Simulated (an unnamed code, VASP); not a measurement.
## One calculation of CoAu, two programs

```
Co Au
1.0
     0.00000    2.51390    2.51390
     2.51390    0.00000    2.51390
     2.51390    2.51390    0.00000
Co Au
1 1
Direct
  0.00000 0.00000 0.00000
  0.75000 0.75000 0.75000
```

Alike in both runs: task relaxation of cell and atoms; functional PBE; k mesh 6 × 6 × 6; occupations gaussian, width 0.1 eV; collinear spin.

```csv
,VASP,unnamed code
version,VASP 6.6.1,unnamed code
potentials or method,"VASP PAW PBE potentials, release 64 (Co, Au), cutoff 600 eV","scalar-relativistic, plane waves, PAW"
valence electrons in the cell,20,36
```

VASP gave:

| Quantity | Value |
| --- | --- |
| gap on the k mesh at the Fermi level, each at its own relaxed structure (eV) | none |
| net moment per atom (μB) | 1.10 |
| size of the moment on the site where the two differ most (μB) | 0.20 |
| relaxed volume (Å³/atom) | 22.36 |
| relaxed length of the cell vector where the two differ most in proportion (Å) | 3.984 |

Q: What did the unnamed code give for the same quantities?

A: gap on the k mesh at the Fermi level, each at its own relaxed structure (eV): none; net moment per atom (μB): 1.12; size of the moment on the site where the two differ most (μB): 0.23; relaxed volume (Å³/atom): 22.39; relaxed length of the cell vector where the two differ most in proportion (Å): 3.986.

Site moments also hang on the region over which each program counts them. A gap of «none» marks a metal or a gap that the smearing closes. VASP's potentials hold 20 valence electrons a cell and the unnamed code's 36, so a difference there can come from the potentials and not from the codes.

The k mesh is coarse, so the values compare programs but aren't converged. Spin-orbit coupling is off throughout. Noted on VASP's run: the volume moved by over 15 %.

Cost of the runs:

- unnamed code: 41 s of wall time on 1 thread of an Arm Neoverse V1, started by `dft run input.yaml --threads 1 --pin off --max-ram 2560MiB --backend cpu --events-out ev --progress --plain --runs-dir out`.

Each time is that of a single run on a shared host, so it is rough. The unnamed code's time covers its whole relaxation, of 9 steps. The unnamed code was a development build.
